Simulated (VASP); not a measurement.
A run of VASP 6.6.1 is set up as follows.

File INCAR:

```
SYSTEM = Mn2RuSe4
  ALGO = Normal
  EDIFF = 1E-7
  EDIFFG = -0.08
  ENCUT = 600
  GGA = PE
  IBRION = 2
  ISIF = 3
  ISMEAR = 0
  ISPIN = 2
  LASPH = .TRUE.
  LCHARG = .FALSE.
  LMAXMIX = 4
  LORBIT = 11
  LREAL = .FALSE.
  LWAVE = .FALSE.
  MAGMOM = 4 4 1 0 0 0 0
  NELM = 150
  NSW = 36
  PREC = Accurate
  SIGMA = 0.15
```

KPOINTS

```
k-points
0
G
  2 2 3
  0 0 0
```

Contents of POSCAR:

```
Mn2RuSe4
1.0
    6.1952363900      0.0000000000      0.0000000000
   -3.0976181900      5.3652320900      0.0000000000
    0.0000000000      0.0000000000      4.5441823100
Mn Ru Se
2 1 4
Direct
    0.3333333300      0.6666666700      0.5000000000
    0.6666666700      0.3333333300      0.5000000000
    0.0000000000      0.0000000000      0.5000000000
    0.5000000000      0.0000000000      0.5000000000
    0.0000000000      0.5000000000      0.5000000000
    0.5000000000      0.5000000000      0.5000000000
    0.0000000000      0.0000000000      0.0000000000
```

Potentials or basis: VASP PAW PBE potentials, release 64 (Mn_pv, Ru_pv, Se).

Run with:

```bash
$ cat potpaw_PBE.64/Mn_pv/POTCAR potpaw_PBE.64/Ru_pv/POTCAR potpaw_PBE.64/Se/POTCAR > POTCAR
$ mpirun -np 1 vasp_std > vasp.out
```

**Question.** Estimate the relaxed volume.

**Answer.** 35.46 Å³/atom.

**Question.** What does it give for the net moment?

**Answer.** 9.31 μB per cell.

**Question.** Estimate the relaxed cell.

**Answer.** a = 7.937 Å, b = 7.937 Å, c = 4.550 Å, α = 90.00°, β = 90.00°, γ = 120.00°.

**Question.** Predict the site moments.

**Answer.** Mn +3.81; Ru +0.89; Se -0.03, -0.05 (each value once) μB.

Step by step:
| step | energy change (eV) | largest force (eV/Å) | pressure (GPa) | volume (Å³) |
| --- | --- | --- | --- | --- |
| 1 | 0.0000 | 0.0000 | 62.10 | 151.04 |
| 2 | -10.6568 | 0.0000 | -5.82 | 390.73 |
| 3 | -15.7829 | 0.0000 | -0.07 | 248.85 |
| 4 | -15.7808 | 0.0000 | -0.39 | 251.06 |
| 5 | -15.7840 | 0.0000 | 0.03 | 248.24 |

Caveat: the k points lie up to 0.46 Å⁻¹ apart in the final cell; the volume moved by over 15 % at a fixed basis, so the end points are rough; the run started ferromagnetic, and an antiferromagnetic order may lie lower in energy.

The PBE cell relaxation behind this (7 atoms in its input) took 9.9 min (wall time) on one MPI rank of Intel Xeon Platinum 8375C (Ice Lake). The host was shared with other jobs, which can slow a run.
